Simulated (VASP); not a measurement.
# TePtS in VASP: notebook

TePtS is run at these levels: PBE; tasks: single point.

Everything below comes from runs of VASP 6.6.1. Logs are shortened: lines on timing, memory, paths and dates and some standing lists are left out, and cuts for length are marked.

**1. The cell of the first run**

The cell holds a slab with vacuum, 3 atoms: a = 3.862 Å, b = 3.862 Å, c = 30.576 Å, α = 90.00°, β = 90.00°, γ = 120.00°.

**2. Single point, PBE**

INCAR

```
SYSTEM = TePtS
PREC = Accurate ; ENCUT = 520
EDIFF = 1E-6 ; ISMEAR = 0
SIGMA = 0.01 ; LREAL = .FALSE.
LASPH = .TRUE. ; NELM = 100
ALGO = Normal ; ISIF = 2
LWAVE = .FALSE. ; LCHARG = .FALSE.
LDIPOL = .TRUE. ; IDIPOL = 3
DIPOL = 0.5 0.5 0.294 ; GGA = PE
NBANDS = 18
```

KPOINTS

```
regular mesh
0
G
  6 6 1
  0 0 0
```

POSCAR

```
TePtS
1.0
    3.8619408719      0.0000000000      0.0000000000
   -1.9309704359      3.3445389030      0.0000000000
    0.0000000000      0.0000000000     30.5757022432
Pt S Te
1 1 1
Direct
    0.3333333333      0.6666666667      0.2940919642
    0.6666666667      0.3333333333      0.3376786564
    0.6666666667      0.3333333333      0.2512835047
```

Potentials or basis: VASP PAW PBE potentials, release 64 (Pt, S, Te).

On the command line:

```console
> cat potpaw_PBE.64/Pt/POTCAR potpaw_PBE.64/S/POTCAR potpaw_PBE.64/Te/POTCAR > POTCAR
> mpirun -np 1 vasp_std > vasp.out
```

OUTCAR:

```text
SYSTEM = TePtS
   PREC = Accurate
   ENCUT = 520
   EDIFF = 1E-6
   ISMEAR = 0
   LREAL = .FALSE.
   LASPH = .TRUE.
   NELM = 100
   ISIF = 2
   GGA = PE

 ion  position               nearest neighbor table
   1  0.333  0.667  0.294-   3 2.59   3 2.59   3 2.59   2 2.60   2 2.60   2 2.60
   2  0.667  0.333  0.338-   1 2.60   1 2.60   1 2.60   3 2.64
   3  0.667  0.333  0.251-   1 2.59   1 2.59   1 2.59   2 2.64

  LATTYP: Found a hexagonal cell.
 ALAT       =     3.8619408719
 C/A-ratio  =     7.9171854923

  Lattice vectors:

 A1 = (   3.8619408719,   0.0000000000,   0.0000000000)
 A2 = (  -1.9309704359,   3.3445389030,   0.0000000000)
 A3 = (   0.0000000000,   0.0000000000,  30.5757022432)

Analysis of symmetry for initial positions (statically):
=====================================================================
 Subroutine PRICEL returns:
 Original cell was already a primitive cell.

 Routine SETGRP: Setting up the symmetry group for a
 hexagonal supercell.

 Subroutine GETGRP returns: Found  6 space group operations
 (whereof  6 operations were pure point group operations)
 out of a pool of 24 trial point group operations.

The static configuration has the point symmetry C_3v.

Analysis of symmetry for dynamics (positions and initial velocities):
=====================================================================
 Subroutine PRICEL returns:
 Original cell was already a primitive cell.

 Routine SETGRP: Setting up the symmetry group for a
 hexagonal supercell.

 Subroutine GETGRP returns: Found  6 space group operations
 (whereof  6 operations were pure point group operations)
 out of a pool of 24 trial point group operations.

The dynamic configuration has the point symmetry C_3v.

 Subroutine INISYM returns: Found  6 space group operations
 (whereof  6 operations are pure point group operations),
 and found     1 'primitive' translations

----------------------------------------------------------------------------------------

                                     Primitive cell

  volume of cell :     394.9284

  direct lattice vectors                    reciprocal lattice vectors
     3.861940872  0.000000000  0.000000000     0.258937160  0.149497439  0.000000000
    -1.930970436  3.344538903  0.000000000     0.000000000  0.298994878  0.000000000
     0.000000000  0.000000000 30.575702243     0.000000000  0.000000000  0.032705708

  length of vectors
     3.861940872  3.861940872 30.575702243     0.298994878  0.298994878  0.032705708

  position of ions in fractional coordinates (direct lattice)
     0.333333333  0.666666667  0.294091964
     0.666666667  0.333333333  0.337678656
     0.666666667  0.333333333  0.251283505

  ion indices of the primitive-cell ions
   primitive index   ion index
                 1           1
                 2           2
                 3           3

----------------------------------------------------------------------------------------

 KPOINTS: regular mesh

Automatic generation of k-mesh.
 Grid dimensions read from file:
 generate k-points for:    6    6    1

 Generating k-lattice:

  Cartesian coordinates                     Fractional coordinates (reciprocal lattice)
     0.043156193  0.024916240  0.000000000     0.166666667  0.000000000  0.000000000
     0.000000000  0.049832480  0.000000000     0.000000000  0.166666667  0.000000000
     0.000000000  0.000000000  0.032705708     0.000000000  0.000000000  1.000000000

  Length of vectors
     0.049832480  0.049832480  0.032705708

  Shift w.r.t. Gamma in fractional coordinates (k-lattice)
     0.000000000  0.000000000  0.000000000

 Subroutine IBZKPT returns following result:
 ===========================================

 Found      7 irreducible k-points:

 Following reciprocal coordinates:
            Coordinates               Weight
  0.000000  0.000000  0.000000      1.000000
  0.166667  0.000000  0.000000      6.000000
  0.333333  0.000000  0.000000      6.000000
  0.500000  0.000000  0.000000      3.000000
  0.166667  0.166667  0.000000      6.000000
  0.333333  0.166667  0.000000     12.000000
  0.333333  0.333333  0.000000      2.000000
   k-points           NKPTS =      7   k-points in BZ     NKDIM =      7   number of bands    NBANDS=     18
   number of dos      NEDOS =    301   number of ions     NIONS =      3
   total plane-waves  NPLWV = 216000
   dimension x,y,z NGX =    30 NGY =   30 NGZ =  240
   dimension x,y,z NGXF=    60 NGYF=   60 NGZF=  480
   ions per type =               1   1   1
   NGX,Y,Z   is equivalent  to a cutoff of  12.91, 12.91, 13.05 a.u.
   NGXF,Y,Z  is equivalent  to a cutoff of  25.83, 25.83, 26.10 a.u.
 SYSTEM =  TePtS
   PREC   = accura    normal or accurate (medium, high low for compatibility)
   ISTART =      0    job   : 0-new  1-cont  2-samecut
   ICHARG =      2    charge: 1-file 2-atom 10-const
   ISPIN  =      1    spin polarized calculation?
   LNONCOLLINEAR =      F non collinear calculations
   LSORBIT =      F    spin-orbit coupling
   LASPH  =      T    aspherical Exc in radial PAW
   ENCUT  =  520.0 eV  38.22 Ry    6.18 a.u.   7.18  7.18 56.85*2*pi/ulx,y,z
   NELM   =    100;   NELMIN=  2; NELMDL= -5     # of ELM steps
   EDIFF  = 0.1E-05   stopping-criterion for ELM
   LREAL  =      F    real-space projection
   EDIFFG = 0.1E-04   stopping-criterion for IOM
   NSW    =      0    number of steps for IOM
   IBRION =     -1    ionic relax: 0-MD 1-quasi-New 2-CG
   NFREE  =      0    steps in history (QN), initial steepest desc. (CG)
   ISIF   =      2    stress and relaxation
   ISYM   =      2    0-nonsym 1-usesym 2-fastsym
   POTIM  = 0.5000    time-step for ionic-motion
   TEBEG  =    0.0;   TEEND  =   0.0 temperature during run
   PSTRESS=    0.0 pullay stress
   NELECT =      22.0000    total number of electrons
   NUPDOWN=      -1.0000    fix difference up-down
   EMIN   =  10.00;   EMAX   =-10.00  energy-range for DOS
   EFERMI =   0.00;   METHOD = LEGACY
   ISMEAR =     0;   SIGMA  =   0.01  broadening in eV -4-tet -1-fermi 0-gaus
   EFERMI_NEDOS =   21; number of points for ismear=-14 and -15
   IALGO  =     38    algorithm
   IMIX   =      4    mixing-type and parameters
     AMIX     =   0.40;   BMIX     =  1.00
     AMIX_MAG =   1.60;   BMIX_MAG =  1.00
  volume/ion in A,a.u.               =     131.64       888.37
  Fermi-wavevector in a.u.,A,eV,Ry     =   0.625235  1.181522  5.318765  0.390918
  Thomas-Fermi vector in A             =   1.686069
   LORBIT       =      0    0 simple, 1 ext, 2 COOP (PROOUT), +10 PAW based schemes
   GGA     = PE    functional components
   LHFCALC =     F    Hartree Fock is set to
   AEXX    =    0.0000 exact exchange contribution
   IVDW    =     0    specifies the selected vdW correction
   LEPSILON=     F    determine dielectric tensor
   LRPA    =     F    only Hartree local field effects (RPA)
 non-spin polarized calculation
 Gauss-broadening in eV      SIGMA  =   0.01
  energy-cutoff  :      520.00
  volume of cell :      394.93
 maximum number of plane-waves:     10707
 NGX is ok and might be reduce to    30
   NGX = 15   NGY = 15   NGZ =113

 number of electron      21.9999996 magnetization

 dipolmoment           0.000000      0.000000      0.125715 electrons x Angstroem

 Free energy of the ion-electron system (eV)
  ---------------------------------------------------
  ext. energy  EPLUGINS =         0.00000000
  ---------------------------------------------------
  free energy    TOTEN  =       -13.03912080 eV

  energy without entropy =      -13.03912080  energy(sigma->0) =      -13.03912080

 E-fermi :  -2.2225     XC(G=0):  -2.2162

 val. band max:       -2.3075436093   @ k =   0.0000   0.0000   0.0000
 cond. band min:      -2.0285168763   @ k =   0.1667   0.0000   0.0000
 fundamental gap:      0.2790267330
 Fermi energy:        -2.2224934443

 k-point     1 :       0.0000    0.0000    0.0000
  band No.  band energies     occupation
      1     -16.9747      2.00000
      2     -14.2979      2.00000
      3      -8.4096      2.00000
      4      -7.6994      2.00000
      5      -7.6994      2.00000
      6      -6.6166      2.00000
      7      -6.6166      2.00000
      8      -4.5787      2.00000
      9      -2.9630      2.00000
     10      -2.3075      2.00000
     11      -2.3075      2.00000
     12      -1.0719      0.00000
     13      -1.0719      0.00000
     14      -0.3646      0.00000
     15       0.8325      0.00000
     16       1.4215      0.00000
     17       2.1595      0.00000
     18       2.4081      0.00000

 k-point     2 :       0.1667    0.0000    0.0000
  band No.  band energies     occupation
      1     -16.7716      2.00000
      2     -14.2140      2.00000
      3      -8.2943      2.00000
      4      -7.9185      2.00000
      5      -7.4890      2.00000
      6      -6.7915      2.00000
      7      -6.6894      2.00000
      8      -4.8941      2.00000
      9      -3.0893      2.00000
     10      -2.8666      2.00000
     11      -2.5599      2.00000
     12      -2.0285      0.00000
     13      -1.2614      0.00000
     14       0.7466      0.00000
     15       1.2215      0.00000
     16       1.7762      0.00000
     17       2.4841      0.00000
     18       2.8193      0.00000

 k-point     3 :       0.3333    0.0000    0.0000
  band No.  band energies     occupation
      1     -16.3229      2.00000
      2     -14.0161      2.00000
      3      -8.7945      2.00000
      4      -7.5712      2.00000
      5      -7.2271      2.00000
      6      -6.8192      2.00000
      7      -6.8042      2.00000
      8      -5.5441      2.00000
      9      -4.0672      2.00000
     10      -3.9477      2.00000
     11      -3.5461      2.00000
     12      -1.4883      0.00000
     13      -1.0869      0.00000
     14       0.9913      0.00000
     15       2.0168      0.00000
     16       2.7274      0.00000
     17       3.1097      0.00000
     18       3.6500      0.00000

 k-point     4 :       0.5000    0.0000    0.0000
  band No.  band energies     occupation
      1     -16.0730      2.00000
      2     -13.8919      2.00000
      3      -9.1436      2.00000
      4      -7.4328      2.00000
      5      -7.3348      2.00000
      6      -6.8438      2.00000
      7      -6.4046      2.00000
      8      -5.4336      2.00000
      9      -4.8840      2.00000
     10      -4.4069      2.00000
     11      -4.1919      2.00000
     12      -0.9496      0.00000
     13      -0.9447      0.00000
     14       0.5625      0.00000
     15       2.4960      0.00000
     16       3.4225      0.00000
     17       3.8379      0.00000
     18       4.2490      0.00000

 k-point     5 :       0.1667    0.1667    0.0000
  band No.  band energies     occupation
      1     -16.4423      2.00000
      2     -14.0703      2.00000
      3      -8.5508      2.00000
      4      -7.7372      2.00000
      5      -7.3348      2.00000
      6      -6.9787      2.00000
      7      -6.5804      2.00000
      8      -5.4235      2.00000
      9      -3.9032      2.00000
     10      -3.6526      2.00000
     11      -3.2734      2.00000
     12      -1.9640      0.00000
     13      -1.1503      0.00000
     14       1.7068      0.00000
     15       1.8264      0.00000
     16       2.4522      0.00000
     17       3.0786      0.00000
     18       3.4619      0.00000

 k-point     6 :       0.3333    0.1667    0.0000
  band No.  band energies     occupation
      1     -16.0796      2.00000
      2     -13.8921      2.00000
      3      -8.8867      2.00000
      4      -7.7570      2.00000
      5      -7.3908      2.00000
      6      -6.5571      2.00000
      7      -6.3057      2.00000
      8      -5.7715      2.00000
      9      -5.1717      2.00000
     10      -4.4908      2.00000
     11      -3.8091      2.00000
     12      -1.5711      0.00000
     13      -0.8615      0.00000
     14       1.3665      0.00000
     15       2.9100      0.00000
     16       3.4476      0.00000
     17       3.8561      0.00000
     18       4.1192      0.00000

 k-point     7 :       0.3333    0.3333    0.0000
  band No.  band energies     occupation
      1     -15.9568      2.00000
      2     -13.8210      2.00000
      3      -8.5858      2.00000
      4      -8.2414      2.00000
      5      -7.1587      2.00000
      6      -6.9279      2.00000
      7      -5.8871      2.00000
      8      -5.7515      2.00000
      9      -5.3796      2.00000
     10      -5.2526      2.00000
     11      -3.8206      2.00000
     12      -1.7344      0.00000
     13      -0.7124      0.00000
     14       1.8578      0.00000
     15       2.2777      0.00000
     16       4.4170      0.00000
     17       4.7754      0.00000
     18       5.0572      0.00000

------------------------ aborting loop because EDIFF is reached ----------------------------------------

 vacuum level on the upper side and lower side of the slab       (xc-potential included)         0.860        -0.872

  FORCE on cell =-STRESS in cart. coord.  units (eV):
  Direction    XX          YY          ZZ          XY          YZ          ZX
  --------------------------------------------------------------------------------------
  -------------------------------------------------------------------------------------
  Total        0.9600916      0.9600916      0.5324635      0.0000000      0.0000000      0.0000000
  in kB        3.8949775      3.8949775      2.1601410      0.0000000      0.0000000      0.0000000
  external PRESSURE =       3.3166987 kB  Pullay stress =       0.0000000 kB

 VOLUME and BASIS-vectors are now :
 -----------------------------------------------------------------------------
  energy-cutoff  :      520.00
  volume of cell :      394.93
      direct lattice vectors                 reciprocal lattice vectors
     3.861940872  0.000000000  0.000000000     0.258937160  0.149497439  0.000000000
    -1.930970436  3.344538903  0.000000000     0.000000000  0.298994878  0.000000000
     0.000000000  0.000000000 30.575702243     0.000000000  0.000000000  0.032705708

 POSITION                                       TOTAL-FORCE (eV/Angst)
 -----------------------------------------------------------------------------------
     -0.00000      2.22969      8.99207        -0.000000      0.000000      0.224322
      1.93097      1.11485     10.32476         0.000000     -0.000000      0.097303
      1.93097      1.11485      7.68317        -0.000000     -0.000000     -0.321625
 -----------------------------------------------------------------------------------
    total drift:                                0.000000     -0.000000      0.000244

  FREE ENERGIE OF THE ION-ELECTRON SYSTEM (eV)
  ---------------------------------------------------
  free  energy   TOTEN  =       -13.0391207997 eV

  energy  without entropy=      -13.0391207997  energy(sigma->0) =      -13.03912080

 vacuum level on the upper side and lower side of the slab         2.869         1.109
```

Run time: 60 s. Hardware: 1 thread of AMD EPYC 9R45 (Zen 5), shared host; peak memory 0.49 GiB.

Results:

- Free energy: -13.0391 eV
- Largest force: 0.322 eV/Å
- Band gap on the k mesh: 0.28 eV, indirect (least direct gap 0.53 eV)

Forces on the atoms (eV/Å):
```
Pt   0.000  0.000  0.224
S    0.000  0.000  0.097
Te   0.000  0.000 -0.322
```

Levels at points of the mesh, in eV from the valence-band top:
```
           k point  band 8  band 9  band 10  band 11  band 12  band 13  band 14  band 15
(0.00, 0.00, 0.00)   -2.27   -0.66     0.00     0.00     1.24     1.24     1.94     3.14
(0.50, 0.00, 0.00)   -3.13   -2.58    -2.10    -1.88     1.36     1.36     2.87     4.80
```

Caveat: spin-orbit coupling is left out, which moves the levels of the heavy elements.

**3. Single point, PBE**

INCAR

```
  ALGO = Normal
  DIPOL = 0.5 0.5 0.294
  EDIFF = 1E-7
  ENCUT = 520
  GGA = PE
  IDIPOL = 3
  ISIF = 2
  ISMEAR = 0
  LASPH = True
  LCHARG = False
  LDIPOL = True
  LREAL = False
  LWAVE = False
  NBANDS = 18
  NELM = 80
  PREC = Accurate
  SIGMA = 0.01
```

KPOINTS

```
k-points
0
Gamma
  6 6 1
```

POSCAR is that of step 2.

Potentials or basis: VASP PAW PBE potentials, release 64 (Pt, S, Te).

On the command line:

```console
> cat potpaw_PBE.64/Pt/POTCAR potpaw_PBE.64/S/POTCAR potpaw_PBE.64/Te/POTCAR > POTCAR
> mpirun -np 1 vasp_std > vasp.out
```

It took 78 s on 1 thread of AMD EPYC 9R45 (Zen 5), shared host; peak memory 0.5 GiB.

Results (log left out):

```
Free energy            : -13.0391 eV
Largest force          : 0.322 eV/Å
Band gap on the k mesh : 0.28 eV, indirect (least direct gap 0.53 eV)
```

Forces on the atoms (eV/Å):
```
Pt   0.000  0.000  0.224
S    0.000  0.000  0.097
Te   0.000  0.000 -0.322
```

Levels at points of the mesh, in eV from the valence-band top:
| k point | band 8 | band 9 | band 10 | band 11 | band 12 | band 13 | band 14 | band 15 |
| --- | --- | --- | --- | --- | --- | --- | --- | --- |
| (0.00, 0.00, 0.00) | -2.27 | -0.66 | 0.00 | 0.00 | 1.24 | 1.24 | 1.94 | 3.17 |
| (0.50, 0.00, 0.00) | -3.13 | -2.58 | -2.10 | -1.88 | 1.36 | 1.36 | 2.87 | 4.80 |

Caveat: spin-orbit coupling is left out, which moves the levels of the heavy elements.
